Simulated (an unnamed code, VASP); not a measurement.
## Li: VASP beside the unnamed code

File INCAR:

```
SYSTEM = Li
PREC     = Accurate       ! precision mode
ENCUT    = 750            ! plane-wave cutoff, eV
EDIFF    = 1E-6           ! SCF threshold, eV
ISMEAR   = 0              ! smearing method
SIGMA    = 0.12           ! smearing width, eV
LREAL    = .False.        ! projectors in reciprocal space
LASPH    = .True.         ! aspherical terms in the spheres
NELM     = 120            ! most SCF steps
ALGO     = Normal         ! electronic algorithm
ISIF     = 2              ! what is computed and relaxed
LWAVE    = .False.        ! write WAVECAR
LCHARG   = .True.         ! write CHGCAR
GGA      = PE             ! functional
LELF     = .True.         ! ELF
LVHAR    = .True.       
NBANDS   = 14             ! bands
GGA_COMPAT= .False.
```

The input KPOINTS:

```
regular mesh
0
Gamma
  6 6 2
  0 0 0
```

File POSCAR:

```
Li
1.0
    3.0343856762      0.0000000000      0.0000000000
   -1.5171928381      2.6278550805      0.0000000000
    0.0000000000      0.0000000000     10.2162076700
Li
4
Direct
    0.0000000000      0.0000000000      0.0000000000
    0.3333333333      0.6666666667      0.2500000000
    0.0000000000      0.0000000000      0.5000000000
    0.6666666667      0.3333333333      0.7500000000
```

Input for the unnamed code:

```yaml
crystal:
  lattice:
    - [3.0343856762, 0.0, 0.0]
    - [-1.5171928381, 2.6278550805, 0.0]
    - [0.0, 0.0, 10.21620767]
  atoms:
    - { symbol: Li, position: [0.0, 0.0, 0.0] }
    - { symbol: Li, position: [0.3333333333, 0.6666666667, 0.25] }
    - { symbol: Li, position: [0.0, 0.0, 0.5] }
    - { symbol: Li, position: [0.6666666667, 0.3333333333, 0.75] }
basis: {}
kpoints:
  mp_grid: { grid: [6, 6, 2] }
hamiltonian:
  xc: pbe
scf:
  occupations: { method: gaussian, width: 0.12 }
  max_iter: 60
output:
  forces: true
  stress: true
  eigenvalues: true
  optics: { e_range: [0, 10], sigma: 0.2 }
```

Alike in both runs: task single point; functional PBE; k mesh 6 × 6 × 2; occupations gaussian, width 0.12 eV; no spin polarisation.

|  | VASP | unnamed code |
| --- | --- | --- |
| version | VASP 6.6.1 | unnamed code |
| potentials or method | VASP PAW PBE potentials, release 64 (Li_sv) | scalar-relativistic, plane waves, PAW |
| plane-wave cutoff (eV) | 750 | 420 |
| valence electrons in the cell | 12 | 12 |

VASP gave:

* gap on the k mesh at the Fermi level (eV): none
* pressure (GPa): -0.2
* traceless stress, the component that is largest in VASP (GPa): -1.68

**Question.** Which values does the unnamed code return?

**Answer.** gap on the k mesh at the Fermi level (eV): none; pressure (GPa): -0.1; traceless stress, the component that is largest in VASP (GPa): -1.69.

A gap of «none» marks a metal or a gap that the smearing closes. With one functional, cell and mesh, what is left measures potentials, basis and numerics. The unnamed code's warnings: optics on partly filled bands.

The k mesh is coarse, so the values compare programs but aren't converged.

How long it took:

|  | VASP | unnamed code |
| --- | --- | --- |
| wall time | not given | 31 s |
| run on | 1 core | 1 thread |
| processor | Intel Xeon 8259CL | not recorded |
| launch command | `mpirun -np 1 vasp_std > vasp.out` | `dft run input.yaml --threads 1 --pin off --max-ram 1331MiB --backend cpu --events-out ev --progress --plain --runs-dir out` |

Each time is that of a single run on a host shared with other jobs, which can slow it. A time includes anything else that the run computed. The unnamed code was a development build.
